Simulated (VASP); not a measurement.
## MnO: single point with PBE

MnO:

```
Mn O
1.0
     0.00000    2.22200    2.22200
     2.22200    0.00000    2.22200
     2.22200    2.22200    0.00000
Mn O
1 1
Direct
  0.00000 0.00000 0.00000
  0.50000 0.50000 0.50000
```

| Quantity | Value |
| --- | --- |
| Program | VASP 6.6.1 |
| Task | single point |
| Functional | PBE |
| Potentials or basis | VASP PAW PBE potentials, release 64 (Mn_pv, O) |
| Cutoff | 600 eV |
| k mesh | 8 × 8 × 8 |
| Occupations | fermi-dirac, width 0.05 eV |
| Spin | no spin polarisation |

```yaml
Pressure: -33.6 GPa
```

Levels at points of the mesh, in eV from the Fermi level:
```
           k point  band 8  band 9  band 10  band 11  band 12  band 13
(0.00, 0.00, 0.00)   -1.14   -1.14    -1.14    -0.58    -0.58     0.40
(0.50, 0.00, 0.00)   -0.15   -0.15     0.01     1.73     1.73     4.40
(0.50, 0.50, 0.00)   -2.31   -0.11     0.15     0.19     0.19     6.31
```

Wall time 28 s on 1 thread of AMD EPYC 7R43 64-Core Processor (Zen 3), with other jobs on the host, peak memory 0.12 GiB.

Caveat: an odd number of electrons without spin polarisation forces a metal; a magnetic or distorted state may lie lower; the run has no spin polarisation; semilocal functionals often make such compounds metallic where correlation or magnetic order opens a gap, which also shifts bond lengths. With open d or f shells a metallic result of PBE can be an artefact of self-interaction; +U or a hybrid may open a gap.
